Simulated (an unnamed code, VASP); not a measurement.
# Two plane-wave programs on Ir

```xyz
1
Lattice="0.0000 1.9270 1.9270 1.9270 0.0000 1.9270 1.9270 1.9270 0.0000" Properties=species:S:1:pos:R:3 pbc="T T T"
Ir    0.0000    0.0000    0.0000
```

Alike in both runs: task relaxation of cell and atoms; functional LDA; k mesh 8 × 8 × 8; occupations gaussian, width 0.1 eV; no spin polarisation.

|  | VASP | unnamed code |
| --- | --- | --- |
| version | VASP 6.6.1 | unnamed code |
| potentials or method | VASP PAW LDA potentials, release 64 (Ir), cutoff 600 eV | scalar-relativistic, plane waves, PAW |
| valence electrons in the cell | 9 | 17 |

VASP gave:

- gap on the k mesh at the Fermi level, each at its own relaxed structure (eV): none
- relaxed volume (Å³/atom): 13.99
- relaxed cell length with the largest relative difference (Å): 2.705

Q: Which values does the unnamed code return?

A: gap on the k mesh at the Fermi level, each at its own relaxed structure (eV): none; relaxed volume (Å³/atom): 13.89; relaxed cell length with the largest relative difference (Å): 2.698.

LDA's correlation is that of Perdew and Zunger in VASP and of Perdew and Wang (1992) in the unnamed code. A gap of «none» marks a metal or a gap that the smearing closes. VASP's potentials hold 9 valence electrons a cell and the unnamed code's 17, so a difference there can come from the potentials and not from the codes.

Spin-orbit coupling is off throughout.

How long it took:

|  | VASP | unnamed code |
| --- | --- | --- |
| wall time | not given | 2.5 s |
| run on | 1 core | 4 threads |
| processor | Intel Xeon Platinum 8488C (Sapphire Rapids) | AMD EPYC 7R43 (Zen 3) |
| launch command | `mpirun -np 1 vasp_std > vasp.out` | `dft run input.yaml --threads 4 --pin off --max-ram 10240MiB --backend cpu --events-out ev --progress --plain --runs-dir out` |

Each run was timed once on a shared host, so it is rough. The unnamed code's time covers its whole relaxation, of 5 steps. The unnamed code was a development build.
